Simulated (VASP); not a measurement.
# Al15N15O (a cell with a defect) in VASP: settings compared, part 2 of 2

VASP 6.6.1.

### Step 4. Single point, LDA

Contents of INCAR:

```
SYSTEM = Al15N15O
PREC = Accurate
ENCUT = 520
EDIFF = 1E-6
ISMEAR = -1
SIGMA = 0.01
LREAL = Auto
LASPH = .True.
NELM = 80
ALGO = Normal
ISIF = 2
LWAVE = .False.
LCHARG = .True.
LELF = .True.
LVHAR = .True.
NELECT = 128.0
NBANDS = 84
```

Contents of KPOINTS:

```
Automatic mesh
0
Gamma
  1 1 1
  0.25 0.25 0.25
```

Contents of POSCAR:

```
Al15N15O
1.0
    6.2595139128      0.0000000578      0.0000000000
   -3.1297570064      5.4208980350      0.0000000000
    0.0000000000      0.0000000000     10.0348065929
Al O N
15 1 15
Direct
    0.3344444416      0.1681316650      0.2524672317
    0.3320808783      0.1704081229      0.7488069592
    0.1678026756      0.3348183807      0.9923735199
    0.3343288596      0.6636800228      0.2579964531
    0.1712912760      0.8272506047      0.4968687277
    0.3316228865      0.6620192489      0.7453748659
    0.1688554797      0.8347776202      1.0018885031
    0.8388419754      0.1681532352      0.2579508056
    0.6755292036      0.3313254798      0.4968860989
    0.8404884624      0.1708237878      0.7453671909
    0.6678454185      0.3338653217      1.0018662521
    0.8341016095      0.6683682068      0.2516134167
    0.6630591988      0.8393721642      0.4973812553
    0.8339098963      0.6686846241      0.7470508156
    0.6667688486      0.8359323102      1.0002873650
    0.3472509116      0.1554523015      0.4334051889
    0.1708407910      0.3317652036      0.1864584202
    0.3367072566      0.1658556465      0.9421940507
    0.1698463768      0.3326848618      0.7131457457
    0.3426769383      0.6848798291      0.4377369792
    0.1677088572      0.8326277355      0.1907042779
    0.3349459605      0.6747120409      0.9410343276
    0.1695235191      0.8359357185      0.6881488392
    0.8175429086      0.1596396894      0.4377038584
    0.6698394532      0.3346684032      0.1906731098
    0.8278278117      0.1675639809      0.9410154519
    0.6668051302      0.3331036394      0.6881825685
    0.8330001204      0.6695119260      0.4399411113
    0.6702504095      0.8322169527      0.1879360731
    0.8336862745      0.6688114991      0.9390133847
    0.6688710375      0.8335128805      0.6919909230
```

Potentials or basis: VASP PAW LDA potentials, release 64 (Al, O, N).

Run with:

```bash
$ cat potpaw_LDA.64/Al/POTCAR potpaw_LDA.64/O/POTCAR potpaw_LDA.64/N/POTCAR > POTCAR
$ mpirun -np 1 vasp_std > vasp.out
```

OUTCAR:

```text
SYSTEM = Al15N15O
   PREC = Accurate
   ENCUT = 520
   EDIFF = 1E-6
   ISMEAR = -1
   LREAL = Auto
   LASPH = .True.
   NELM = 80
   ISIF = 2
   NELECT = 128.0

 ion  position               nearest neighbor table
   1  0.334  0.168  0.252-  16 1.82  17 1.89  25 1.92  21 1.92   5 3.07   9 3.07   7 3.10  11 3.10
                             4 3.10   8 3.10  12 3.13  12 3.13   8 3.16   4 3.16   3 3.17
   2  0.332  0.170  0.749-  19 1.80  23 1.91  27 1.91  18 1.94   3 3.02  10 3.08   6 3.08   7 3.12
                            11 3.12  14 3.13  14 3.13   5 3.14   9 3.14   6 3.18  10 3.18
   3  0.168  0.335  0.992-  18 1.90  22 1.91  26 1.91  17 1.95   2 3.02   6 3.05  10 3.05   7 3.13
                            11 3.13  15 3.13  15 3.13  11 3.13   7 3.13   1 3.17   8 3.21   4 3.21
   4  0.334  0.664  0.258-  20 1.81  17 1.94  21 1.94  29 1.95   5 2.98  13 2.99   8 3.10   1 3.10
                            12 3.11  12 3.15   7 3.15  15 3.15   1 3.16   8 3.16   3 3.21
   5  0.171  0.827  0.497-  20 1.80  16 1.89  23 1.92  28 1.92   4 2.98  13 3.04   6 3.06  12 3.07
                             1 3.07   9 3.10  14 3.11   2 3.14   9 3.16  13 3.22
   6  0.332  0.662  0.745-  19 1.81  31 1.91  23 1.91  22 1.96   3 3.05   5 3.06  13 3.07  10 3.07
                             2 3.08  14 3.12  14 3.14  15 3.14   7 3.15   2 3.18  10 3.19
   7  0.169  0.835  0.002-  22 1.87  18 1.89  21 1.89  30 1.92  12 3.09   1 3.10  15 3.11  11 3.12
[... 737 lines left out ...]
 [bands above 76 left out]

------------------------ aborting loop because EDIFF is reached ----------------------------------------

  FORCE on cell =-STRESS in cart. coord.  units (eV):
  Direction    XX          YY          ZZ          XY          YZ          ZX
  --------------------------------------------------------------------------------------
  -------------------------------------------------------------------------------------
  Total        1.9856405      0.0403137      7.8763692     -1.7292267      0.1032588     -0.1938167
  in kB        9.3430860      0.1896891     37.0608855     -8.1365753      0.4858663     -0.9119707
  external PRESSURE =      15.5312202 kB  Pullay stress =       0.0000000 kB

 VOLUME and BASIS-vectors are now :
 -----------------------------------------------------------------------------
  energy-cutoff  :      520.00
  volume of cell :      340.50
      direct lattice vectors                 reciprocal lattice vectors
     6.259513913  0.000000058  0.000000000     0.159756813  0.092235641  0.000000000
    -3.129757006  5.420898035  0.000000000    -0.000000002  0.184471279  0.000000000
     0.000000000  0.000000000 10.034806593     0.000000000  0.000000000  0.099653141

 POSITION                                       TOTAL-FORCE (eV/Angst)
 -----------------------------------------------------------------------------------
      1.56725      0.91142      2.53346         0.080486     -0.048335      0.076778
      1.54533      0.92377      7.51413         0.139292     -0.068348      0.007167
      0.00246      1.81502      9.95828        -0.109770      0.060662      0.029826
      0.01558      3.59774      2.58894         0.108967     -0.042957      0.004196
     -1.51689      4.48444      4.98598        -0.082060      0.129091      0.020318
      0.00384      3.58874      7.47969         0.112066     -0.085431     -0.016191
[... 23 lines left out ...]
      3.12525      3.62556      9.42282         0.160709     -0.082847      0.004971
      1.57811      4.51839      6.94400        -0.186548      0.114674     -0.118997
 -----------------------------------------------------------------------------------
    total drift:                               -0.005991      0.005691      0.010030

  FREE ENERGIE OF THE ION-ELECTRON SYSTEM (eV)
  ---------------------------------------------------
  free  energy   TOTEN  =      -240.4522078025 eV

  energy  without entropy=     -240.4522078025  energy(sigma->0) =     -240.45220780
```

OSZICAR:

```text
N       E                     dE             d eps       ncg     rms          rms(c)
DAV:   1     0.562127500718E+03    0.56213E+03   -0.60611E+04  1008   0.138E+03
DAV:   2    -0.226670550316E+03   -0.78880E+03   -0.76172E+03  1272   0.271E+02
DAV:   3    -0.280189654770E+03   -0.53519E+02   -0.53170E+02  1208   0.756E+01
DAV:   4    -0.281035805689E+03   -0.84615E+00   -0.84246E+00  1216   0.100E+01
DAV:   5    -0.281056183423E+03   -0.20378E-01   -0.20357E-01  1200   0.153E+00    0.344E+01
DAV:   6    -0.241370182047E+03    0.39686E+02   -0.17801E+02  1152   0.375E+01    0.125E+01
DAV:   7    -0.240996957801E+03    0.37322E+00   -0.58517E+00  1248   0.772E+00    0.776E+00
DAV:   8    -0.240528086939E+03    0.46887E+00   -0.78177E-01  1200   0.308E+00    0.209E+00
DAV:   9    -0.240451780967E+03    0.76306E-01   -0.11837E-01  1344   0.148E+00    0.624E-01
DAV:  10    -0.240452642051E+03   -0.86108E-03   -0.53910E-02  1192   0.784E-01    0.447E-01
DAV:  11    -0.240452434700E+03    0.20735E-03   -0.75691E-03  1296   0.322E-01    0.210E-01
DAV:  12    -0.240452195290E+03    0.23941E-03   -0.14480E-03  1296   0.170E-01    0.306E-02
DAV:  13    -0.240452210840E+03   -0.15550E-04   -0.32312E-04  1200   0.638E-02    0.202E-02
DAV:  14    -0.240452208702E+03    0.21378E-05   -0.19739E-05  1200   0.163E-02    0.123E-02
DAV:  15    -0.240452207803E+03    0.89959E-06   -0.70663E-06  1184   0.932E-03
   1 F= -.24045221E+03 E0= -.24045221E+03  d E =-.136432E-13
```

stdout:

```text
POSCAR found type information on POSCAR AlO N
 POSCAR found :  3 types and      31 ions
 scaLAPACK will be used
 LDA part: xc-table for (Slater(with rela. corr.)+CA(PZ))
 , standard interpolation
 POSCAR, INCAR and KPOINTS ok, starting setup
 FFT: planning ... GRIDC
 FFT: planning ... GRID_SOFT
 FFT: planning ... GRID
 WAVECAR not read
 entering main loop
 the old and the new charge density differ
 old charge density:   126.00000 new  128.00000
    0.344E+01
```

It took 11 min on 1 thread of Intel Xeon 8259CL, shared host; peak memory 0.4 GiB.

Results:

| Quantity | Value |
| --- | --- |
| Free energy | -240.4522 eV |
| Largest force | 0.433 eV/Å |

Forces in eV/Å, atoms in the order of the input:
```
Al   0.080 -0.048  0.077
Al   0.139 -0.068  0.007
Al  -0.110  0.061  0.030
Al   0.109 -0.043  0.004
Al  -0.082  0.129  0.020
Al   0.112 -0.085 -0.016
Al  -0.099  0.077 -0.004
Al   0.092 -0.075  0.010
Al  -0.158  0.004  0.020
Al   0.129 -0.055 -0.013
Al  -0.111  0.032 -0.006
Al   0.072 -0.043  0.040
Al  -0.061  0.028  0.031
Al   0.145 -0.085 -0.006
Al  -0.115  0.055  0.016
O    0.363 -0.210 -0.111
N   -0.179  0.100  0.010
N    0.170 -0.097  0.040
N   -0.242  0.138  0.178
N    0.106  0.162 -0.116
N   -0.136  0.101 -0.025
N    0.192 -0.113 -0.030
N   -0.162  0.070  0.100
N   -0.087 -0.163 -0.118
N   -0.155  0.079 -0.023
N    0.193 -0.099 -0.027
N   -0.155  0.097  0.096
N    0.108 -0.060 -0.072
N   -0.135  0.079  0.001
N    0.161 -0.083  0.005
N   -0.187  0.115 -0.119
```

Caveat: the k points lie up to 0.58 Å⁻¹ apart; the cell carries a net charge on a neutralising background, which shifts energy and pressure; the cell is charged against a uniform background, so pressure and absolute levels hang on convention.

### Step 5. Single point, LDA

Contents of INCAR:

```
PREC     = Accurate       # precision mode
ENCUT    = 520            # plane-wave cutoff, eV
EDIFF    = 1E-6           # SCF threshold, eV
ISMEAR   = -1             # smearing method
SIGMA    = 0.01           # smearing width, eV
LREAL    = Auto         
LASPH    = T              # aspherical terms in the spheres
NELM     = 100            # most SCF steps
ALGO     = Normal         # electronic algorithm
ISIF     = 2              # what is computed and relaxed
LWAVE    = F              # write WAVECAR
LCHARG   = T              # write CHGCAR
GGA      = CA             # functional
LELF     = T              # ELF
LVHAR    = T            
NBANDS   = 84             # bands
```

KPOINTS is that of step 4.

Contents of POSCAR:

```
Al15N15O
1.0
    6.2595139128      0.0000000578      0.0000000000
   -3.1297570064      5.4208980350      0.0000000000
    0.0000000000      0.0000000000     10.0348065929
Al O N
15 1 15
Direct
    0.3278132277      0.1711629180      0.2515751016
    0.3275126723      0.1712930247      0.7507968260
    0.1631916049      0.3355255509      0.9993389519
    0.3451915778      0.6812959606      0.2445993458
    0.1808955972      0.8504441047      0.5022411625
    0.3289555594      0.6571337862      0.7496087600
    0.1672972490      0.8359597377      1.0006126037
    0.8174578882      0.1537854249      0.2443457441
    0.6486094827      0.3179076534      0.5020462069
    0.8415588369      0.1696675748      0.7497291617
    0.6627950196      0.3316195836      1.0005985059
    0.8350267926      0.6641688819      0.2468237638
    0.6881918235      0.8109564066      0.5163661549
    0.8386167704      0.6600798316      0.7527788600
    0.6672585188      0.8314187848      0.9945406424
    0.3285928003      0.1704040557      0.4355658603
    0.1609801460      0.3377014283      0.1984551871
    0.3299938504      0.1687113300      0.9429895494
    0.1663786289      0.3323179440      0.6969153395
    0.4276494209      0.7983120580      0.4246782996
    0.1681208279      0.8378597798      0.1905590557
    0.3311037798      0.6704534317      0.9423433940
    0.1723637387      0.8349302452      0.6886756852
    0.6998902548      0.0706633453      0.4240645472
    0.6611002378      0.3311597290      0.1905218819
    0.8280876040      0.1675511990      0.9424209975
    0.6637845344      0.3260391506      0.6885641167
    0.8462730836      0.6526256485      0.4393219714
    0.6724041208      0.8265867885      0.1821452701
    0.8340644466      0.6646541419      0.9400924085
    0.6719892800      0.8264193443      0.6983938803
```

Run with:

```bash
$ cat potpaw_LDA.64/Al/POTCAR potpaw_LDA.64/O/POTCAR potpaw_LDA.64/N/POTCAR > POTCAR
$ mpirun -np 1 vasp_std > vasp.out
```

Run time: 12 min. Hardware: 1 thread of Intel Xeon 8259CL, shared host; peak memory 0.4 GiB.

The run converged. Its results:

* Free energy: -252.9552 eV
* Pressure: -7.0 GPa
* Largest force: 0.523 eV/Å
* Band gap on the k mesh: 2.46 eV

Forces in eV/Å, atoms in the order of the input:
```
Al   0.085 -0.050  0.053
Al   0.115 -0.068  0.026
Al  -0.100  0.054  0.006
Al   0.110 -0.067 -0.030
Al  -0.157  0.077 -0.013
Al   0.092 -0.081  0.010
Al  -0.108  0.086 -0.010
Al   0.110 -0.069 -0.037
Al  -0.143  0.089 -0.001
Al   0.118 -0.045  0.002
Al  -0.131  0.045 -0.005
Al   0.103 -0.062  0.040
Al   0.079 -0.049  0.077
Al   0.125 -0.083 -0.007
Al  -0.131  0.071  0.053
O    0.440 -0.260 -0.108
N   -0.169  0.109 -0.068
N    0.168 -0.093  0.025
N   -0.218  0.116  0.239
N    0.108  0.300 -0.126
N   -0.161  0.078  0.014
N    0.193 -0.109 -0.033
N   -0.166  0.063  0.047
N   -0.203 -0.228 -0.034
N   -0.144  0.091  0.012
N    0.202 -0.107 -0.036
N   -0.143  0.131  0.050
N   -0.001  0.007  0.023
N   -0.164  0.081 -0.034
N    0.200 -0.109  0.002
N   -0.108  0.083 -0.137
```

Stress tensor (GPa, compression positive):
```
 -7.33  -2.73   0.90
 -2.73 -10.49  -0.52
  0.90  -0.52  -3.14
```

Levels at points of the mesh, in eV from the valence-band top:
```csv
k point,band 59,band 60,band 61,band 62,band 63,band 64,band 65,band 66,band 67,band 68
"(0.25, 0.25, 0.25)",-1.38,-1.25,-1.16,-1.04,-0.02,2.46,4.75,4.92,5.04,5.33
```

Caveat: the k points lie up to 0.58 Å⁻¹ apart.

### Step 6. Single point, PBE

Contents of INCAR:

```
SYSTEM = Al15N15O
PREC = Accurate ; ENCUT = 520
EDIFF = 1E-6 ; ISMEAR = 0
SIGMA = 0.01 ; LREAL = Auto
LASPH = .True. ; NELM = 80
ALGO = Normal ; ISIF = 2
LWAVE = .False. ; LCHARG = .True.
GGA = PE ; LELF = .True.
LVHAR = .True. ; NELECT = 128.0
NBANDS = 84
```

KPOINTS is that of step 5.

Contents of POSCAR:

```
Al15N15O
1.0
    6.2595139128      0.0000000578      0.0000000000
   -3.1297570064      5.4208980350      0.0000000000
    0.0000000000      0.0000000000     10.0348065929
Al O N
15 1 15
Direct
    0.3344444416      0.1681316650      0.2524672317
    0.3320808783      0.1704081229      0.7488069592
    0.1678026756      0.3348183807      0.9923735199
    0.3343288596      0.6636800228      0.2579964531
    0.1712912760      0.8272506047      0.4968687277
    0.3316228865      0.6620192489      0.7453748659
    0.1688554797      0.8347776202      1.0018885031
    0.8388419754      0.1681532352      0.2579508056
    0.6755292036      0.3313254798      0.4968860989
    0.8404884624      0.1708237878      0.7453671909
    0.6678454185      0.3338653217      1.0018662521
    0.8341016095      0.6683682068      0.2516134167
    0.6630591988      0.8393721642      0.4973812553
    0.8339098963      0.6686846241      0.7470508156
    0.6667688486      0.8359323102      1.0002873650
    0.3472509116      0.1554523015      0.4334051889
    0.1708407910      0.3317652036      0.1864584202
    0.3367072566      0.1658556465      0.9421940507
    0.1698463768      0.3326848618      0.7131457457
    0.3426769383      0.6848798291      0.4377369792
    0.1677088572      0.8326277355      0.1907042779
    0.3349459605      0.6747120409      0.9410343276
    0.1695235191      0.8359357185      0.6881488392
    0.8175429086      0.1596396894      0.4377038584
    0.6698394532      0.3346684032      0.1906731098
    0.8278278117      0.1675639809      0.9410154519
    0.6668051302      0.3331036394      0.6881825685
    0.8330001204      0.6695119260      0.4399411113
    0.6702504095      0.8322169527      0.1879360731
    0.8336862745      0.6688114991      0.9390133847
    0.6688710375      0.8335128805      0.6919909230
```

Potentials or basis: VASP PAW PBE potentials, release 64 (Al, O, N).

Run with:

```bash
$ cat potpaw_PBE.64/Al/POTCAR potpaw_PBE.64/O/POTCAR potpaw_PBE.64/N/POTCAR > POTCAR
$ mpirun -np 1 vasp_std > vasp.out
```

Run time: 12 min. Hardware: 1 thread of Intel Xeon 8259CL, shared host; peak memory 0.48 GiB.

Results (log left out):

- Free energy: -216.8335 eV
- Largest force: 0.284 eV/Å

Forces in eV/Å, atoms in the order of the input:
```
Al   0.078 -0.046  0.011
Al   0.157 -0.081  0.014
Al  -0.117  0.061  0.009
Al   0.114 -0.046 -0.020
Al  -0.099  0.097  0.016
Al   0.108 -0.075 -0.015
Al  -0.114  0.073 -0.004
Al   0.098 -0.078 -0.014
Al  -0.138  0.037  0.018
Al   0.121 -0.053 -0.014
Al  -0.115  0.047 -0.005
Al   0.076 -0.044  0.027
Al  -0.057  0.028  0.023
Al   0.157 -0.089 -0.004
Al  -0.108  0.049  0.010
O    0.145 -0.086  0.012
N   -0.190  0.105  0.023
N    0.180 -0.103  0.047
N   -0.245  0.140 -0.032
N    0.119 -0.090 -0.014
N   -0.129  0.097 -0.026
N    0.195 -0.107 -0.029
N   -0.165  0.080  0.094
N    0.137 -0.049 -0.016
N   -0.148  0.075 -0.023
N    0.189 -0.105 -0.025
N   -0.165  0.095  0.090
N    0.095 -0.053 -0.022
N   -0.149  0.087 -0.003
N    0.163 -0.084  0.001
N   -0.192  0.118 -0.129
```

Levels at points of the mesh, in eV from the Fermi level:
```tsv
k point	band 60	band 61	band 62	band 63	band 64	band 65	band 66	band 67	band 68	band 69
(0.25, 0.25, 0.25)	-1.93	-1.86	-1.06	-0.91	-0.29	3.93	4.33	4.51	4.59	4.70
```

Caveat: the k points lie up to 0.58 Å⁻¹ apart; the cell carries a net charge on a neutralising background, which shifts energy and pressure; the cell is charged against a uniform background, so pressure and absolute levels hang on convention.
